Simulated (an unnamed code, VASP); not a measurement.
Two plane-wave programs on CrCuO2

```
Cr Cu O
1.0
     1.39154    0.80340    5.33514
    -1.39154    0.80340    5.33514
     0.00000   -1.60681    5.33514
Cr Cu O
1 1 2
Direct
  0.50000 0.50000 0.50000
  0.00000 0.00000 0.00000
  0.10792 0.10792 0.10792
  0.89208 0.89208 0.89208
```

Change from the starting cell: volume scaled by 0.82, PAW files.

Alike in both runs: task single point; functional PBEsol; k mesh 11 × 11 × 11; occupations fermi-dirac, width 0.08 eV; collinear spin.

```csv
,VASP,unnamed code
version,VASP 6.6.1,unnamed code
potentials or method,"VASP PAW PBE potentials, release 64 (Cr_pv, Cu, O)","PAW with the unnamed code's default frozen-core files, scalar-relativistic"
plane-wave cutoff (eV),600,420
valence electrons in the cell,35,45
```

```csv
,VASP,unnamed code,unnamed code less VASP
pressure (GPa),52.7,51.5,-1.25
"traceless stress, the component that is largest in VASP (GPa)",13.99,13.03,-0.958
rms of the force components (eV/Å),0.266,0.276,+0.0093
net moment per atom (μB),0.75,0.75,0.000
size of the moment on the site where the two differ most (μB),2.70,2.19,-0.514
```

VASP's potentials were made for PBE, not for PBEsol. Site moments also hang on the region over which each program counts them. Atom by atom the forces differ by 0.009 eV/Å (rms over components). Both programs put the cell under a high pressure, so it lies far from rest at this level. VASP's potentials hold 35 valence electrons a cell and the unnamed code's 45, so a difference there can come from the potentials and not from the codes.

Time and hardware:

|  | VASP | unnamed code |
| --- | --- | --- |
| wall time | not given | 22 s |
| run on | 1 core | 2 threads |
| processor | Intel Xeon 6975P-C (Granite Rapids) | Arm Neoverse N1 |
| launch command | `mpirun -np 1 vasp_std > vasp.out` | `dft run input.yaml --threads 2 --pin off --max-ram 6144MiB --backend cpu --events-out ev --progress --plain --runs-dir out` |

Each time is that of a single run on a host shared with other jobs, which can slow it. A run may also have computed things that aren't shown. The unnamed code was a development build.
